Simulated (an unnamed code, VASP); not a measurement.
# P: VASP beside the unnamed code

```xyz
8
Lattice="-4.5487 4.5487 4.5487 4.5487 -4.5487 4.5487 4.5487 4.5487 -4.5487" Properties=species:S:1:pos:R:3 pbc="T T T"
P    -1.1508    1.1508    1.1508
P     3.3979    3.3979    3.3979
P     1.1508   -1.1508    1.1508
P     1.1508    1.1508   -1.1508
P     3.3979   -3.3979    3.3979
P     1.1508    1.1508    1.1508
P    -3.3979    3.3979    3.3979
P     3.3979    3.3979   -3.3979
```

Alike in both runs: functional PBE; k mesh 4 × 4 × 4; occupations gaussian, width 0.1 eV; no spin polarisation.

The unnamed code relaxed the structure, and its values are those at the end. VASP's run is a single point on that final structure, the one shown.

|  | VASP | unnamed code |
| --- | --- | --- |
| version | VASP 6.6.1 | unnamed code |
| potentials or method | VASP PAW PBE potentials, release 64 (P) | scalar-relativistic, plane waves, PAW |
| plane-wave cutoff (eV) | 520 | 420 |
| valence electrons in the cell | 40 | 40 |

```tsv
	VASP	unnamed code	unnamed code less VASP
gap on the k mesh at the Fermi level (eV)	0.59	0.57	-0.024
least direct gap on the mesh (eV)	0.59	0.57	-0.024
pressure (GPa)	0.1	0.3	+0.16
rms of the force components (eV/Å)	0.066	0.028	-0.0387
```

The functional is the same, so the differences come from potentials, cutoffs and numerics.

Cost of the runs:

- unnamed code: 43 s of wall time on 1 thread of an Intel Xeon Platinum 8375C (Ice Lake), started by `dft run input.yaml --threads 1 --pin off --max-ram 2048MiB --backend cpu --events-out ev --progress --plain --runs-dir out`.

Each run was timed once on a shared host, so it is rough. The unnamed code's time covers its whole relaxation, of 19 steps. The unnamed code was a development build.
